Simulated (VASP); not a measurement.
# MgTl in VASP: a series of runs, part 2 of 2

VASP 6.6.1. Earlier steps stand in the parts before.

## (4) Electric field gradients, LDA (zz strain of -1 %)

INCAR

```
SYSTEM = MgTl
PREC = Accurate ; ENCUT = 520
EDIFF = 1E-8 ; ISMEAR = -1
SIGMA = 0.05 ; LREAL = .FALSE.
LASPH = .TRUE. ; NELM = 120
ALGO = Normal ; ISIF = 2
LWAVE = .FALSE. ; LCHARG = .FALSE.
GGA = CA ; LEFG = .TRUE.
NBANDS = 14 ; GGA_COMPAT = .FALSE.
```

KPOINTS

```
regular mesh
0
G
  9 9 9
  0 0 0
```

POSCAR

```
MgTl
1.0
    3.6350000000      0.0000000000      0.0000000000
    0.0000000000      3.6350000000      0.0000000000
    0.0000000000      0.0000000000      3.5986500000
Mg Tl
1 1
Direct
    0.0000000000      0.0000000000      0.0000000000
    0.5000000000      0.5000000000      0.5000000000
```

Potentials or basis: VASP PAW LDA potentials, release 64 (Mg, Tl_d).

On the command line:

```sh
cat potpaw_LDA.64/Mg/POTCAR potpaw_LDA.64/Tl_d/POTCAR > POTCAR
mpirun -np 1 vasp_std > vasp.out
```

OUTCAR:

```text
SYSTEM = MgTl
   PREC = Accurate
   ENCUT = 520
   EDIFF = 1E-8
   ISMEAR = -1
   LREAL = .FALSE.
   LASPH = .TRUE.
   NELM = 120
   ISIF = 2
   GGA = CA

 ion  position               nearest neighbor table
   1  0.000  0.000  0.000-   2 3.14   2 3.14   2 3.14   2 3.14   2 3.14   2 3.14   2 3.14   2 3.14

   2  0.500  0.500  0.500-   1 3.14   1 3.14   1 3.14   1 3.14   1 3.14   1 3.14   1 3.14   1 3.14

  LATTYP: Found a simple tetragonal cell.
 ALAT       =     3.6350000000
 C/A-ratio  =     0.9900000000

  Lattice vectors:

 A1 = (   3.6350000000,   0.0000000000,   0.0000000000)
 A2 = (   0.0000000000,   3.6350000000,   0.0000000000)
 A3 = (   0.0000000000,   0.0000000000,   3.5986500000)

Analysis of symmetry for initial positions (statically):
=====================================================================
 Subroutine PRICEL returns:
 Original cell was already a primitive cell.

 Routine SETGRP: Setting up the symmetry group for a
 simple tetragonal supercell.
[... 598 lines left out ...]
      direct lattice vectors                 reciprocal lattice vectors
     3.635000000  0.000000000  0.000000000     0.275103164  0.000000000  0.000000000
     0.000000000  3.635000000  0.000000000     0.000000000  0.275103164  0.000000000
     0.000000000  0.000000000  3.598650000     0.000000000  0.000000000  0.277881984

 POSITION                                       TOTAL-FORCE (eV/Angst)
 -----------------------------------------------------------------------------------
      0.00000      0.00000      0.00000         0.000000      0.000000      0.000000
      1.81750      1.81750      1.79933         0.000000      0.000000      0.000000
 -----------------------------------------------------------------------------------
    total drift:                                0.000000      0.000000      0.000000

  FREE ENERGIE OF THE ION-ELECTRON SYSTEM (eV)
  ---------------------------------------------------
  free  energy   TOTEN  =        -5.0600087190 eV

  energy  without entropy=       -5.0516293018  energy(sigma->0) =       -5.05581901

 Electric field gradients (V/A^2)
---------------------------------------------------------------------
 ion       V_xx      V_yy      V_zz      V_xy      V_xz      V_yz
---------------------------------------------------------------------
   1       0.078     0.078    -0.156    -0.000    -0.000     0.000
   2      -5.256    -5.256    10.512     0.000     0.000     0.000
---------------------------------------------------------------------

 Electric field gradients after diagonalization (V/A^2)
 (convention: |V_zz| > |V_xx| > |V_yy|)
----------------------------------------------------------------------
 ion       V_xx      V_yy      V_zz     asymmetry (V_yy - V_xx)/ V_zz
----------------------------------------------------------------------
   1       0.078     0.078    -0.156       0.000
   2      -5.256    -5.256    10.512       0.000
----------------------------------------------------------------------

           NMR quadrupolar parameters

 Cq : quadrupolar parameter    Cq=e*Q*V_zz/h
 eta: asymmetry parameters     (V_yy - V_xx)/ V_zz
 Q  : nuclear electric quadrupole moment in mb (millibarn)
----------------------------------------------------------------------
 ion       Cq(MHz)       eta       Q (mb)
----------------------------------------------------------------------
   1      -0.000       0.000       1.000
   2       0.025       0.000       1.000
----------------------------------------------------------------------
```

stdout:

```text
POSCAR found type information on POSCAR MgTl
 POSCAR found :  2 types and       2 ions
 scaLAPACK will be used
 LDA part: xc-table for (Slater(with rela. corr.)+CA(PZ))
 , standard interpolation
 POSCAR, INCAR and KPOINTS ok, starting setup
 FFT: planning ... GRIDC
 FFT: planning ... GRID_SOFT
 FFT: planning ... GRID
 WAVECAR not read
 entering main loop
ion   1

ion   2
```

It took 23 s on 1 thread of Intel Xeon 8481C, shared host; peak memory 0.18 GiB.

Results:

```yaml
Free_energy: -5.0600 eV
Pressure: -2.3 GPa
Band_gap_on_the_k_mesh: zero (an odd number of electrons rules out a gap without spin polarisation)
Largest_electric_field_gradient_by_atom: Mg -0.2; Tl +10.5 V/Å²
```

Stress tensor (GPa, compression positive):
```
-2.23  0.00  0.00
 0.00 -2.23  0.00
 0.00  0.00 -2.56
```

Levels at points of the mesh, in eV from the Fermi level:
| k point | band 3 | band 4 | band 5 | band 6 | band 7 | band 8 | band 9 | band 10 | band 11 | band 12 |
| --- | --- | --- | --- | --- | --- | --- | --- | --- | --- | --- |
| (0.00, 0.00, 0.00) | -11.48 | -11.47 | -11.47 | -9.71 | 2.29 | 2.29 | 2.51 | 3.36 | 5.28 | 5.39 |

Electric field gradients, principal values (V/Å²):
```tsv
atom	least	middle	greatest (by size)
1 Mg	0.078	0.078	-0.156
2 Tl	-5.256	-5.256	10.512
```

Caveat: the cell differs from its parent crystal (zz strain of -1 %); without QUAD_EFG the Cq values of the log hold for a quadrupole moment of 1 mb, not for the nuclei; spin-orbit coupling is left out, which moves the levels of the heavy elements.

## (5) Electric field gradients, LDA (equal xy, yz and zx shear strains of -2 %)

INCAR

```
PREC = Accurate ; ENCUT = 520
EDIFF = 1E-8 ; ISMEAR = -1
SIGMA = 0.05 ; LREAL = F
LASPH = T ; NELM = 120
ALGO = Normal ; ISIF = 2
LWAVE = F ; LCHARG = F
LEFG = T ; NBANDS = 14
GGA_COMPAT = F
```

KPOINTS

```
regular mesh
0
Gamma
  9 9 9
```

POSCAR

```
MgTl
1.0
    3.6350000000     -0.0363500000     -0.0363500000
   -0.0363500000      3.6350000000     -0.0363500000
   -0.0363500000     -0.0363500000      3.6350000000
Mg Tl
1 1
Direct
    0.0000000000      0.0000000000      0.0000000000
    0.5000000000      0.5000000000      0.5000000000
```

Potentials or basis: VASP PAW LDA potentials, release 64 (Mg, Tl_d).

On the command line:

```sh
cat potpaw_LDA.64/Mg/POTCAR potpaw_LDA.64/Tl_d/POTCAR > POTCAR
mpirun -np 1 vasp_std > vasp.out
```

OUTCAR:

```text
PREC = Accurate
   ENCUT = 520
   EDIFF = 1E-8
   ISMEAR = -1
   LREAL = F
   LASPH = T
   NELM = 120
   ISIF = 2

 ion  position               nearest neighbor table
   1  0.000  0.000  0.000-   2 3.09   2 3.09   2 3.17   2 3.17   2 3.17   2 3.17   2 3.17   2 3.17

   2  0.500  0.500  0.500-   1 3.09   1 3.09   1 3.17   1 3.17   1 3.17   1 3.17   1 3.17   1 3.17

  LATTYP: Found a trigonal (rhomboedric) cell.
 ALAT       =     3.6353634818
 COS(alpha) =    -0.0198960208

  Lattice vectors:

 A1 = (   3.6350000000,  -0.0363500000,  -0.0363500000)
 A2 = (  -0.0363500000,   3.6350000000,  -0.0363500000)
 A3 = (  -0.0363500000,  -0.0363500000,   3.6350000000)

Analysis of symmetry for initial positions (statically):
=====================================================================
 Subroutine PRICEL returns:
 Original cell was already a primitive cell.

 Routine SETGRP: Setting up the symmetry group for a
 trigonal (rhombohedral) supercell.

 Subroutine GETGRP returns: Found 12 space group operations
 (whereof 12 operations were pure point group operations)
 out of a pool of 12 trial point group operations.

The static configuration has the point symmetry D_3d.

Analysis of symmetry for dynamics (positions and initial velocities):
=====================================================================
 Subroutine PRICEL returns:
 Original cell was already a primitive cell.

 Routine SETGRP: Setting up the symmetry group for a
 trigonal (rhombohedral) supercell.

 Subroutine GETGRP returns: Found 12 space group operations
 (whereof 12 operations were pure point group operations)
 out of a pool of 12 trial point group operations.

[... 166 lines left out ...]
     11      10.7290      0.00000
     12      10.7290      0.00000
     13      18.4440      0.00000
     14      18.4440      0.00000
[... 377 lines left out ...]
      1      -6.4037      2.00000
      2      -6.2585      2.00000
      3      -6.1696      2.00000
      4      -6.1608      2.00000
      5      -5.8812      2.00000
      6      -0.3885      2.00000
      7       2.8257      2.00000
      8       2.8428      2.00000
      9       5.5735      0.06961
     10      12.1502      0.00000
     11      13.2431      0.00000
     12      13.9120      0.00000
     13      14.0736      0.00000
     14      15.5108      0.00000

 [... further k-points ...]
[... 5 lines left out ...]
  --------------------------------------------------------------------------------------
  -------------------------------------------------------------------------------------
  Total       -0.8044186     -0.8044186     -0.8044186     -0.0062330     -0.0062330     -0.0062330
  in kB      -26.8417362    -26.8417362    -26.8417362     -0.2079826     -0.2079826     -0.2079826
  external PRESSURE =     -26.8417362 kB  Pullay stress =       0.0000000 kB

 VOLUME and BASIS-vectors are now :
 -----------------------------------------------------------------------------
  energy-cutoff  :      520.00
  volume of cell :       48.02
      direct lattice vectors                 reciprocal lattice vectors
     3.635000000 -0.036350000 -0.036350000     0.275158751  0.002779381  0.002779381
    -0.036350000  3.635000000 -0.036350000     0.002779381  0.275158751  0.002779381
    -0.036350000 -0.036350000  3.635000000     0.002779381  0.002779381  0.275158751

 POSITION                                       TOTAL-FORCE (eV/Angst)
 -----------------------------------------------------------------------------------
      0.00000      0.00000      0.00000        -0.000000     -0.000000      0.000000
      1.78115      1.78115      1.78115         0.000000      0.000000      0.000000
 -----------------------------------------------------------------------------------
    total drift:                                0.000000      0.000000      0.000000

  FREE ENERGIE OF THE ION-ELECTRON SYSTEM (eV)
  ---------------------------------------------------
  free  energy   TOTEN  =        -5.0531795499 eV

  energy  without entropy=       -5.0457244668  energy(sigma->0) =       -5.04945201

 Electric field gradients (V/A^2)
---------------------------------------------------------------------
 ion       V_xx      V_yy      V_zz      V_xy      V_xz      V_yz
---------------------------------------------------------------------
   1      -0.000    -0.000    -0.000    -0.709    -0.709    -0.709
   2      -0.000    -0.000    -0.000   -20.851   -20.851   -20.851
---------------------------------------------------------------------

 Electric field gradients after diagonalization (V/A^2)
 (convention: |V_zz| > |V_xx| > |V_yy|)
----------------------------------------------------------------------
 ion       V_xx      V_yy      V_zz     asymmetry (V_yy - V_xx)/ V_zz
----------------------------------------------------------------------
   1       0.709     0.709    -1.419       0.000
   2      20.851    20.851   -41.702       0.000
----------------------------------------------------------------------

           NMR quadrupolar parameters

 Cq : quadrupolar parameter    Cq=e*Q*V_zz/h
 eta: asymmetry parameters     (V_yy - V_xx)/ V_zz
 Q  : nuclear electric quadrupole moment in mb (millibarn)
----------------------------------------------------------------------
 ion       Cq(MHz)       eta       Q (mb)
----------------------------------------------------------------------
   1      -0.003       0.000       1.000
   2      -0.101       0.000       1.000
----------------------------------------------------------------------
```

OSZICAR:

```text
N       E                     dE             d eps       ncg     rms          rms(c)
DAV:   1     0.563173077289E+02    0.56317E+02   -0.72681E+03  2484   0.905E+02
DAV:   2    -0.416176948176E+01   -0.60479E+02   -0.58319E+02  2770   0.197E+02
DAV:   3    -0.515976923442E+01   -0.99800E+00   -0.99567E+00  3052   0.224E+01
DAV:   4    -0.516498655034E+01   -0.52173E-02   -0.52170E-02  2860   0.182E+00
DAV:   5    -0.516505653031E+01   -0.69980E-04   -0.69980E-04  3046   0.203E-01    0.256E+00
DAV:   6    -0.508721649556E+01    0.77840E-01   -0.60252E-02  2812   0.205E+00    0.172E+00
DAV:   7    -0.505458320316E+01    0.32633E-01   -0.36105E-02  2932   0.150E+00    0.608E-01
DAV:   8    -0.505324878862E+01    0.13344E-02   -0.30943E-03  3136   0.381E-01    0.605E-02
DAV:   9    -0.505318290416E+01    0.65884E-04   -0.17678E-04  2794   0.818E-02    0.183E-02
DAV:  10    -0.505317963198E+01    0.32722E-05   -0.68086E-06  3004   0.167E-02    0.602E-03
DAV:  11    -0.505317958664E+01    0.45333E-07   -0.31218E-07  2962   0.383E-03    0.841E-04
DAV:  12    -0.505317955046E+01    0.36189E-07   -0.10765E-07  2872   0.251E-03    0.208E-04
DAV:  13    -0.505317954994E+01    0.51159E-09   -0.21347E-09  1694   0.309E-04
   1 F= -.50531795E+01 E0= -.50494520E+01  d E =-.745508E-02
```

Run time: 50 s. Hardware: 1 thread of Intel Xeon (Emerald Rapids), shared host; peak memory 0.19 GiB.

Results:

```
Free energy                             : -5.0532 eV
Pressure                                : -2.7 GPa
Band gap on the k mesh                  : zero (an odd number of electrons rules out a gap without spin polarisation)
Largest electric field gradient by atom : Mg -1.4; Tl -41.7 V/Å²
```

Levels at points of the mesh, in eV from the Fermi level:
| k point | band 4 | band 5 | band 6 | band 7 | band 8 | band 9 | band 10 | band 11 | band 12 | band 13 |
| --- | --- | --- | --- | --- | --- | --- | --- | --- | --- | --- |
| (0.00, 0.00, 0.00) | -11.46 | -11.46 | -9.64 | 2.22 | 2.43 | 2.43 | 3.30 | 5.32 | 5.32 | 13.04 |

Electric field gradients, principal values (V/Å²):
```
atom   least  middle  greatest (by size)
1 Mg   0.709   0.709              -1.419
2 Tl  20.851  20.851             -41.702
```

Caveat: the cell differs from its parent crystal (equal xy, yz and zx shear strains of -2 %); without QUAD_EFG the Cq values of the log hold for a quadrupole moment of 1 mb, not for the nuclei; spin-orbit coupling is left out, which moves the levels of the heavy elements.

## (6) Summary

```tsv
cell	gap on the mesh (eV)	pressure (GPa)
a = 3.635 Å, angles 89.4°, 2 atoms	none	-2.7
a = 3.671, b = 3.671, c = 3.635 Å, 2 atoms	none	-3.3
a = 3.635, b = 3.635, c = 3.599 Å, 2 atoms	none	-2.3
a = 3.635 Å, angles 91.1°, 2 atoms	none	-2.7
```

Alike in all rows: task electric field gradients; level LDA; potentials or basis VASP PAW LDA potentials, release 64 (Mg, Tl_d); no spin polarisation; k mesh 9 × 9 × 9; cutoff (eV) 520; smearing fermi-dirac 0.05 eV.

Caveats: spin-orbit coupling is left out, which moves the levels of the heavy elements; the cell stands under tension (at least some runs).

Absolute energies hang on the potentials; compare differences alone.
